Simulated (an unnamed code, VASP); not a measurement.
## Two plane-wave programs on BaF2

```
Ba F
1.0
     0.00000    3.02635    3.02635
     3.02635    0.00000    3.02635
     3.02635    3.02635    0.00000
Ba F
1 2
Direct
  0.00000 0.00000 0.00000
  0.25000 0.25000 0.25000
  0.75000 0.75000 0.75000
```

Alike in both runs: task single point; functional PBE; k mesh 6 × 6 × 6; occupations gaussian, width 0.02 eV; no spin polarisation.

|  | VASP | unnamed code |
| --- | --- | --- |
| version | VASP 6.6.1 | unnamed code |
| potentials or method | VASP PAW PBE potentials, release 64 (Ba_sv, F_h) | scalar-relativistic, plane waves, PAW |
| plane-wave cutoff (eV) | 1350 | 420 |
| valence electrons in the cell | 24 | 24 |

|  | VASP | unnamed code | unnamed code less VASP |
| --- | --- | --- | --- |
| gap on the k mesh at the Fermi level (eV) | 7.11 | 7.19 | +0.078 |
| least direct gap on the mesh (eV) | 7.21 | 7.30 | +0.093 |
| pressure (GPa) | 7.7 | 6.4 | -1.36 |

With one functional, cell and mesh, what is left measures potentials, basis and numerics.

Spin-orbit coupling is off throughout.

Cost of the runs:

- unnamed code: 1.1 s of wall time on 1 thread (processor not recorded), started by `dft run input.yaml --threads 1 --pin off --max-ram 2560MiB --backend cpu --events-out ev --progress --plain --runs-dir out`.

Each run was timed once on a host shared with other jobs, which can slow it. A run may also have computed things that aren't shown. The unnamed code was a development build. These times show the scale of the cost.
